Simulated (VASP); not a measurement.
A run of VASP 6.6.1:

File INCAR:

```
SYSTEM = Si62B
ALGO = Normal
EDIFF = 1E-6
ENCUT = 420
GGA = PS
GGA_COMPAT = .False.
ISIF = 2
ISMEAR = 0
ISPIN = 2
LASPH = .True.
LCHARG = .False.
LORBIT = 11
LREAL = Auto
LWAVE = .False.
MAGMOM = 0 0 0 0 0 0 0 0 0 0 0 0 0 0 0 0 0 0 0 0 0.07 0 0 0 0 0 0 0 0 0 0 0 0 0 0 0 0 0 0 0 0 0 0 0 0 0 0 0 0 0 0 0 0 0 0 0 0 0 0 0 0 0 0
NBANDS = 166
NELM = 200
PREC = Accurate
SIGMA = 0.02
```

KPOINTS

```
k-points
0
Gamma
  1 1 1
  0 0 0
```

POSCAR

```
Si62B
1.0
   10.8600000000      0.0000000000      0.0000000000
    0.0000000000     10.8600000000      0.0000000000
    0.0000000000      0.0000000000     10.8600000000
Si B
62 1
Direct
    0.5003991713      0.0019252302      0.0007815838
    0.6239767956      0.1298729282      0.1291583794
    0.7490551565      0.2532441989      0.0042802947
    0.8572324125      0.3824958564      0.1438882136
    0.7490663904      0.0010021179      0.2498976980
    0.8737610497      0.1265806630      0.3747708103
   -0.0003436464      0.0003335175     -0.0004348987
    0.1233950276      0.1265733886      0.1252005525
    0.2524757827      0.2493089319      0.0029921731
    0.3795290976      0.3767709024      0.1283220074
    0.5015276243      0.5013618785      0.0019647330
    0.6289123389      0.6013688766      0.1487485267
    0.7493108656      0.7397454880      0.0104139042
    0.8743724678      0.8747749540      0.1255518416
    0.2523924494      0.0036726519      0.2502523941
    0.3853621547      0.1355219153      0.3735895028
    0.5248481584      0.2773038674      0.2580218232
    0.8572029466      0.6062209945      0.3676558011
    0.5002314917      0.0017064457      0.4990067219
    0.6260176796      0.1285042357      0.6216328729
    0.7468508287      0.2594558011      0.4907040516
    0.8737937385      0.3753338858      0.6235865562
    0.7488995396     -0.0000174033      0.7501598527
    0.8755568140      0.1267358195      0.8757857274
   -0.0075880295      0.4994935543      0.0066006446
    0.1231137201      0.6252321363      0.1249312155
    0.2503040516      0.7501666667     -0.0000105893
    0.3764572744      0.8760343462      0.1243676796
   -0.0038782689      0.2538426335      0.2504760589
    0.1252300184      0.3750139963      0.3750984346
    0.2495639963      0.5007107735      0.2493981584
    0.3794413444      0.6218658379      0.3733456722
    0.5015285451      0.7481397790      0.2487674033
    0.6245533149      0.8747812155      0.3745252302
   -0.0003802947      0.0000683241      0.4990444751
    0.1244508287      0.1247571823      0.6253913444
    0.2515531308      0.2500637201      0.5000657459
    0.3852474217      0.3765271639      0.6147421731
    0.5245470534      0.4922265193      0.4731147330
    0.6239749540      0.6210322284      0.6203400552
    0.7490387661      0.7458568140      0.4968942910
    0.8755547882      0.8743545120      0.6233939227
    0.2494044199      0.0000947514      0.7500366483
    0.3754539595      0.1252805709      0.8741075506
    0.5002241252      0.2510991713      0.7484493554
    0.6245597606      0.3755940147      0.8753402394
    0.7490784530      0.5002247698      0.7491363720
    0.8743522099      0.6246188766      0.8753442910
   -0.0075742173      0.7435384899      0.2507113260
    0.1253023020      0.8723830571      0.3757175875
   -0.0038689687      0.4996318600      0.4962837937
    0.1233825967      0.6249426335      0.6235561694
    0.2524437385      0.7472067219      0.5008493554
    0.3754846225      0.8760384899      0.6248641805
   -0.0003402394      0.2510998158      0.7501334254
    0.1252995396      0.3744465930      0.8778348987
    0.2523278085      0.4999069982      0.7465356354
    0.3764485267      0.6257935543      0.8741077348
    0.5004198895      0.7494157459      0.7482867403
    0.6264099448      0.8709318600      0.8792720994
   -0.0003461326      0.7505800184      0.7497932781
    0.1253690608      0.8750537753      0.8750772560
    0.6700478821      0.4428679558      0.3071023941
```

Potentials or basis: VASP PAW PBE potentials, release 64 (Si, B).

The run is started by

```console
$ cat potpaw_PBE.64/Si/POTCAR potpaw_PBE.64/B/POTCAR > POTCAR
$ mpirun -np 1 vasp_gam > vasp.out
```

Hardware: 1 thread of Intel(R) Xeon(R) Platinum 8259CL CPU @ 2.50GHz (Skylake/Cascade Lake), with other jobs on the host.

Question: Estimate the wall time of this run.

Answer: Wall time 10 min on 1 thread of Intel(R) Xeon(R) Platinum 8259CL CPU @ 2.50GHz (Skylake/Cascade Lake) (shared host), peak memory 1.3 GiB. Counts: scf iterations 16, k points 1.
